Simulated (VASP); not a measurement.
MoS2:

```xyz
6
Lattice="3.1922 0.0000 0.0000 -1.5961 2.7646 0.0000 0.0000 0.0000 13.3783" Properties=species:S:1:pos:R:3 pbc="T T T"
Mo    1.5961    0.9215    3.3446
Mo    0.0000    1.8430   10.0337
S     1.5961    0.9215    8.4696
S     0.0000    1.8430    4.9087
S     1.5961    0.9215   11.5979
S     0.0000    1.8430    1.7804
```

| Quantity | Value |
| --- | --- |
| Program | VASP 6.6.1 |
| Task | relaxation of cell and atoms |
| Functional | LDA |
| Potentials or basis | VASP PAW LDA potentials, release 64 (Mo_sv, S) |
| Cutoff | 600 eV |
| k mesh | 12 × 12 × 2 |
| Occupations | gaussian, width 0.02 eV |
| Spin | no spin polarisation |

At the start: pressure -7.1 GPa; volume 19.68 Å³/atom.

Where does the relaxation end?

Over 24 steps the energy falls by 37.4 meV/atom and the volume is 17.00 Å³/atom (-13.6 %); space group P6_3/mmc (No. 194, to 0.1 Å) before and after.

The path:
```csv
step,energy change (eV),largest force (eV/Å),pressure (GPa),volume (Å³)
1,0.0000,0.5737,-7.10,118.07
2,0.3968,2.4071,17.08,103.79
3,-0.1309,0.2881,-0.53,113.03
4,-0.1310,0.3108,-0.35,112.92
5,-0.1461,0.0968,-0.18,111.81
6,-0.1461,0.0855,-0.18,111.75
7,-0.1502,0.0978,-0.08,111.30
8,-0.1620,0.1375,0.22,109.96
9,-0.1834,0.2278,0.96,107.29
10,-0.2010,0.4399,3.12,101.97
11,-0.2017,0.4338,3.09,101.92
12,-0.2037,0.4154,3.00,101.79
13,-0.2072,0.3786,2.82,101.52
14,-0.2124,0.3054,2.49,100.98
15,-0.2147,0.1594,1.88,99.89
16,-0.2152,0.1972,2.03,100.16
17,-0.2172,0.1753,1.79,100.39
18,-0.2217,0.1094,1.10,101.08
19,-0.2240,0.0208,-0.22,102.45
20,-0.2243,0.0079,0.06,102.15
21,-0.2243,0.0116,0.09,102.11
22,-0.2243,0.0104,0.09,102.10
23,-0.2243,0.0067,0.06,102.08
24,-0.2243,0.0005,0.00,102.03
```

Final structure:
```
CELL_PARAMETERS angstrom
3.12370 0.00000 0.00000
-1.56185 2.70521 0.00000
0.00000 0.00000 12.07412
ATOMIC_POSITIONS crystal
Mo 0.66667 0.33333 0.25000
Mo 0.33333 0.66667 0.75000
S 0.66667 0.33333 0.62126
S 0.33333 0.66667 0.37874
S 0.66667 0.33333 0.87874
S 0.33333 0.66667 0.12126
```

Timing: the LDA cell relaxation behind this (6 atoms in its input) took 45 min of wall time on one MPI rank of Intel Xeon 8481C. Launch command: `mpirun -np 1 vasp_std > vasp.out`. The host was shared with other jobs, which can slow a run.
